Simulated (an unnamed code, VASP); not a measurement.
**Si: VASP beside the unnamed code**

```
Si
1.0
     2.59573    0.00000    0.00000
     0.00000    2.59573    0.00000
     0.00000    0.00000    2.59573
Si
1
Direct
  0.00000 0.00000 0.00000
```

Alike in both runs: task single point; functional LDA; k mesh 14 × 14 × 14; occupations fermi-dirac, width 0.1 eV; no spin polarisation.

```csv
,VASP,unnamed code
version,VASP 6.6.1,unnamed code
potentials or method,"VASP PAW LDA potentials, release 64 (Si), cutoff 520 eV","plane waves (420 eV) with PAW, scalar-relativistic"
valence electrons in the cell,4,4
```

|  | VASP | unnamed code | unnamed code less VASP |
| --- | --- | --- | --- |
| pressure (GPa) | -9.4 | -9.5 | -0.04 |

LDA's correlation is that of Perdew and Zunger in VASP and of Perdew and Wang (1992) in the unnamed code.
